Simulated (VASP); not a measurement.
A run of VASP 6.6.1:

Contents of INCAR:

```
SYSTEM = Mg3Be
PREC = Accurate ; ENCUT = 600
EDIFF = 1E-6 ; ISMEAR = 0
SIGMA = 0.1 ; LREAL = .False.
LASPH = .True. ; NELM = 120
ALGO = Normal ; ISIF = 2
LWAVE = .False. ; LCHARG = .False.
GGA = PE ; NBANDS = 12
GGA_COMPAT = .False.
```

The input KPOINTS:

```
Automatic mesh
0
Gamma
  12 12 12
  0 0 0
```

File POSCAR:

```
Mg3Be
1.0
    4.2253250963      0.0000000000      0.0000000000
    0.0000000000      4.2253250963      0.0000000000
    0.0000000000      0.0000000000      4.2253250963
Mg Be
3 1
Direct
    0.0000000000      0.5000000000      0.5000000000
    0.5000000000      0.0000000000      0.5000000000
    0.5000000000      0.5000000000      0.0000000000
    0.0000000000      0.0000000000      0.0000000000
```

Potentials or basis: VASP PAW PBE potentials, release 64 (Mg, Be).

Launch:

```bash
$ cat potpaw_PBE.64/Mg/POTCAR potpaw_PBE.64/Be/POTCAR > POTCAR
$ mpirun -np 1 vasp_std > vasp.out
```

Hardware: 1 thread of Intel(R) Xeon(R) Processor (Emerald Rapids), with other jobs on the host.

Q: How long does it take, and how much memory?

A: It took 53 s on 1 thread of Intel(R) Xeon(R) Processor (Emerald Rapids), with other jobs on the host, peak memory 0.26 GiB. Counts: scf iterations 11, k points 84.
